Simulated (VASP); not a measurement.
Fe:

```
Fe
1.0
    -1.43330    1.43330    1.43330
     1.43330   -1.43330    1.43330
     1.43330    1.43330   -1.43330
Fe
1
Direct
  0.00000 0.00000 0.00000
```

Base run:

* Program: VASP 6.6.1
* Functional: PBE
* Potentials or basis: VASP PAW PBE potentials, release 64 (Fe)
* Cutoff: 600 eV
* k mesh: 13 × 13 × 13
* Occupations: gaussian, width 0.05 eV
* Spin: collinear spin, ferromagnetic start
* Starting moments: [1.5] μB
* Fixed moment: 1.5 μB

Its results: pressure -16.4 GPa; site moments Fe +1.52 μB.

Task: The run is repeated on the same cell with these changes: fixed moment from 1.5 μB to 3.01 μB; moments at the start from [1.5] to [3.01]. What comes out?

Result: Pressure 13.7 GPa; site moments Fe +2.96 μB.

Caveats: the total moment is fixed, so each spin has its own Fermi level and the state may be an excited one; the cell stands under tension (at least some runs); the cell stands under pressure (at least some runs).

Of two timed runs behind this (PBE single point), the shorter took 22 s of wall time and the longer 25 s, on one MPI rank of Intel Xeon 8481C. Launch command: `mpirun -np 1 vasp_std > vasp.out`. The hosts were shared with other jobs, which can slow a run.
